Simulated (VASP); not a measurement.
Here is a VASP 6.6.1 calculation.

File POSCAR:

```
NaCl
1.0
    0.0000000000      2.8867797901      2.7729424172
    2.8867797901      0.0000000000      2.7729424172
    2.8867797901      2.8867797901      0.0000000000
Na Cl
1 1
Direct
    0.0000000000      0.0000000000      0.0000000000
    0.5000000000      0.5000000000      0.5000000000
```

File INCAR.step1:

```
SYSTEM = NaCl
PREC = Accurate ; ENCUT = 520
ISMEAR = 0 ; SIGMA = 0.01
LREAL = .FALSE. ; LASPH = .TRUE.
NELM = 100 ; NBANDS = 14
GGA = PE ; ALGO = Normal
EDIFF = 1E-4 ; LWAVE = .TRUE.
LCHARG = .FALSE.
```

The input INCAR.step2:

```
SYSTEM = NaCl
PREC = Accurate ; ENCUT = 520
EDIFF = 1E-7 ; ISMEAR = 0
SIGMA = 0.01 ; LREAL = .FALSE.
LASPH = .TRUE. ; NELM = 100
ALGO = Normal ; ISIF = 2
LWAVE = .FALSE. ; LCHARG = .FALSE.
METAGGA = R2SCAN ; LMIXTAU = .TRUE.
NBANDS = 14 ; ISTART = 1
```

The input KPOINTS:

```
regular mesh
0
G
  8 8 8
  0 0 0
```

Potentials or basis: VASP PAW PBE potentials, release 64 (Na_pv, Cl).

Launch:

```console
$ cat potpaw_PBE.64/Na_pv/POTCAR potpaw_PBE.64/Cl/POTCAR > POTCAR
$ cp INCAR.step1 INCAR
$ mpirun -np 1 vasp_std > vasp.out
$ cp INCAR.step2 INCAR
$ mpirun -np 1 vasp_std > vasp.out
```

Question: Estimate the pressure.

Answer: -1.3 GPa.

Question: Predict the band gap on the k mesh.

Answer: 5.79 eV.

Stress tensor (GPa, compression positive):
```
-1.83  0.00  0.00
 0.00 -1.83  0.00
 0.00  0.00 -0.23
```

Caveat: the cell differs from its parent crystal (epitaxial xy strain +3.0%); the PAW data sets were made with another functional, which shifts forces and pressure a little. A k mesh can miss the band edges.

Cost: the r2SCAN single point behind this (2 atoms in its input) needed 1.7 min on one MPI rank of AMD EPYC 9R45 (Zen 5). The host was shared with other jobs.
